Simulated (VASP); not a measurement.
# AlFe (CsCl type) in VASP: a series of runs, part 2 of 2

VASP 6.6.1. Earlier steps stand in the parts before.

### 4 Single point, HSE06

This run uses another cell than the first one, of 11.82 Å³/atom.

POSCAR reads:

```
AlFe
1.0
    2.8700000000      0.0000000000      0.0000000000
    0.0000000000      2.8700000000      0.0000000000
    0.0000000000      0.0000000000      2.8700000000
Fe Al
1 1
Direct
    0.0120700405      0.0120700405      0.0120700405
    0.5000000000      0.5000000000      0.5000000000
```

INCAR.step1 reads:

```
  PREC = Accurate
  ENCUT = 520
  EDIFF = 1E-5
  ISMEAR = -1
  SIGMA = 0.1
  LREAL = False
  LASPH = True
  NELM = 80
  ALGO = Normal
  ISIF = 2
  LWAVE = True
  LCHARG = False
  NBANDS = 12
  GGA = PE
```

INCAR.step2 reads:

```
  PREC = Accurate
  ENCUT = 520
  EDIFF = 1E-6
  ISMEAR = -1
  SIGMA = 0.1
  LREAL = False
  LASPH = True
  NELM = 80
  ALGO = Normal
  ISIF = 2
  LWAVE = False
  LCHARG = False
  GGA = PE
  LHFCALC = True
  HFSCREEN = 0.2079
  PRECFOCK = Normal
  NBANDS = 12
  ISTART = 1
```

KPOINTS reads:

```
Automatic mesh
0
Gamma
  4 4 4
```

Potentials or basis: VASP PAW PBE potentials, release 64 (Fe, Al).

Started as:

```bash
cat potpaw_PBE.64/Fe/POTCAR potpaw_PBE.64/Al/POTCAR > POTCAR
cp INCAR.step1 INCAR
mpirun -np 1 vasp_std > vasp.out
cp INCAR.step2 INCAR
mpirun -np 1 vasp_std > vasp.out
```

OUTCAR:

```text
PREC = Accurate
   ENCUT = 520
   EDIFF = 1E-6
   ISMEAR = -1
   LREAL = False
   LASPH = True
   NELM = 80
   ISIF = 2
   GGA = PE
   LHFCALC = True
   HFSCREEN = 0.2079
   PRECFOCK = Normal
   ISTART = 1

 ion  position               nearest neighbor table
   1  0.012  0.012  0.012-   2 2.43   2 2.47   2 2.47   2 2.47   2 2.51   2 2.51   2 2.51   2 2.55

   2  0.500  0.500  0.500-   1 2.43   1 2.47   1 2.47   1 2.47   1 2.51   1 2.51   1 2.51   1 2.55

  LATTYP: Found a simple cubic cell.
 ALAT       =     2.8700000000

  Lattice vectors:

 A1 = (   2.8700000000,   0.0000000000,   0.0000000000)
 A2 = (   0.0000000000,   2.8700000000,   0.0000000000)
 A3 = (   0.0000000000,   0.0000000000,   2.8700000000)

Analysis of symmetry for initial positions (statically):
=====================================================================
 Subroutine PRICEL returns:
 Original cell was already a primitive cell.

 Routine SETGRP: Setting up the symmetry group for a
 simple cubic supercell.

 Subroutine GETGRP returns: Found  6 space group operations
 (whereof  6 operations were pure point group operations)
 out of a pool of 48 trial point group operations.

The static configuration has the point symmetry C_3v.

Analysis of symmetry for dynamics (positions and initial velocities):
=====================================================================
 Subroutine PRICEL returns:
 Original cell was already a primitive cell.

 Routine SETGRP: Setting up the symmetry group for a
 simple cubic supercell.

 Subroutine GETGRP returns: Found  6 space group operations
 (whereof  6 operations were pure point group operations)
 out of a pool of 48 trial point group operations.

The dynamic configuration has the point symmetry C_3v.

 Subroutine INISYM returns: Found  6 space group operations
 (whereof  6 operations are pure point group operations),
[... 117 lines left out ...]
   HFSCREEN=    0.2079 screening length (either q_TF or 0.3 A-1)
   HFSCREENC=   0.2079 screening length for correlation (either q_TF or 0.3 A-1)
   ENCUTFOCK=  -1.0 apply spherical cutoff to Coloumb kernel
   IVDW    =     0    specifies the selected vdW correction
   LEPSILON=     F    determine dielectric tensor
   LRPA    =     F    only Hartree local field effects (RPA)
 non-spin polarized calculation
  energy-cutoff  :      520.00
  volume of cell :       23.64
 maximum number of plane-waves:       647
 NGX is ok and might be reduce to    24
  NGX = 18; NGY = 18; NGZ = 18

 number of electron      11.0000001 magnetization

 Free energy of the ion-electron system (eV)
  ---------------------------------------------------
  ext. energy  EPLUGINS =         0.00000000
  ---------------------------------------------------
  free energy    TOTEN  =       -15.08868088 eV

  energy without entropy =      -15.05484224  energy(sigma->0) =      -15.07176156

 E-fermi :   7.3313     XC(G=0):  -9.9310

 val. band max:        7.2858827531   @ k =   0.2500   0.0000   0.0000
 cond. band min:       7.3840662267   @ k =   0.5000   0.0000   0.0000
 fundamental gap:      0.0981834736
 Fermi energy:         7.3313414450

 k-point     1 :       0.0000    0.0000    0.0000
  band No.  band energies     occupation
      1      -3.9084      2.00000
      2       5.1948      2.00000
      3       5.1948      2.00000
      4       7.1736      1.65781
      5       7.1979      1.58308
      6       7.1979      1.58304
      7      15.0296      0.00000
      8      15.0296      0.00000
      9      15.0438      0.00000
     10      18.5494      0.00000
     11      18.5494      0.00000
     12      24.9994      0.00000
[... 166 lines left out ...]
 k-point    13 :       0.5000    0.5000    0.5000
  band No.  band energies     occupation
      1       3.4119      2.00000
      2       3.4170      2.00000
      3       3.4170      2.00000
      4       9.4868      0.00000
      5       9.4868      0.00000
      6      11.3725      0.00000
      7      11.3736      0.00000
      8      11.3736      0.00000
      9      12.7498      0.00000
     10      14.7651      0.00000
     11      14.7651      0.00000
     12      14.7986      0.00000

------------------------ aborting loop because EDIFF is reached ----------------------------------------

  FORCE on cell =-STRESS in cart. coord.  units (eV):
  Direction    XX          YY          ZZ          XY          YZ          ZX
  --------------------------------------------------------------------------------------
  -------------------------------------------------------------------------------------
  Total       -1.4676158     -1.4676158     -1.4676158      0.0262279      0.0262279      0.0262279
  in kB      -99.4666022    -99.4666022    -99.4666022      1.7775775      1.7775775      1.7775775
  external PRESSURE =     -99.4666022 kB  Pullay stress =       0.0000000 kB

 VOLUME and BASIS-vectors are now :
 -----------------------------------------------------------------------------
  energy-cutoff  :      520.00
  volume of cell :       23.64
      direct lattice vectors                 reciprocal lattice vectors
     2.870000000  0.000000000  0.000000000     0.348432056  0.000000000  0.000000000
     0.000000000  2.870000000  0.000000000     0.000000000  0.348432056  0.000000000
     0.000000000  0.000000000  2.870000000     0.000000000  0.000000000  0.348432056

 POSITION                                       TOTAL-FORCE (eV/Angst)
 -----------------------------------------------------------------------------------
      0.03464      0.03464      0.03464        -0.251811     -0.251811     -0.251811
      1.43500      1.43500      1.43500         0.251811      0.251811      0.251811
 -----------------------------------------------------------------------------------
    total drift:                               -0.000040     -0.000040     -0.000042

  FREE ENERGIE OF THE ION-ELECTRON SYSTEM (eV)
  ---------------------------------------------------
  free  energy   TOTEN  =       -15.0886808772 eV

  energy  without entropy=      -15.0548422408  energy(sigma->0) =      -15.07176156
```

OSZICAR.step1:

```text
N       E                     dE             d eps       ncg     rms          rms(c)
DAV:   1     0.303724822794E+02    0.30372E+02   -0.47902E+03   324   0.932E+02
DAV:   2    -0.129842544295E+02   -0.43357E+02   -0.40068E+02   320   0.163E+02
DAV:   3    -0.146094942075E+02   -0.16252E+01   -0.15955E+01   404   0.357E+01
DAV:   4    -0.146297953058E+02   -0.20301E-01   -0.20291E-01   324   0.362E+00
DAV:   5    -0.146303246862E+02   -0.52938E-03   -0.52937E-03   384   0.665E-01    0.137E+01
DAV:   6    -0.164418656442E+02   -0.18115E+01   -0.48969E+01   352   0.983E+01    0.173E+01
DAV:   7    -0.127743891954E+02    0.36675E+01   -0.29153E+01   352   0.628E+01    0.233E+00
DAV:   8    -0.127557655686E+02    0.18624E-01   -0.17030E-01   368   0.343E+00    0.144E+00
DAV:   9    -0.127437732695E+02    0.11992E-01   -0.42595E-02   360   0.272E+00    0.353E-01
DAV:  10    -0.127432166181E+02    0.55665E-03   -0.22420E-03   436   0.602E-01    0.157E-01
DAV:  11    -0.127432022693E+02    0.14349E-04   -0.36926E-05   336   0.475E-02    0.292E-02
DAV:  12    -0.127431934396E+02    0.88297E-05   -0.45234E-05   248   0.840E-02
   1 F= -.12743193E+02 E0= -.12713662E+02  d E =-.590624E-01
```

It took 2.3 min on 1 thread of Intel Xeon 6975P-C (Granite Rapids), shared host; peak memory 0.24 GiB.

What came out:

```yaml
Free_energy: -15.0887 eV
Pressure: -9.9 GPa
Largest_force: 0.436 eV/Å
Band_gap_on_the_k_mesh: zero (an odd number of electrons rules out a gap without spin polarisation)
```

Forces in eV/Å, atoms in the order of the input:
```
Fe  -0.252 -0.252 -0.252
Al   0.252  0.252  0.252
```

Caveat: the k points lie up to 0.55 Å⁻¹ apart, too coarse for converged energies and pressures of a metal; the PAW data sets were made with another functional, which shifts forces and pressure a little; the run has no spin polarisation.

The gap in the log of VASP goes by the Fermi energy; the results here count the filled bands.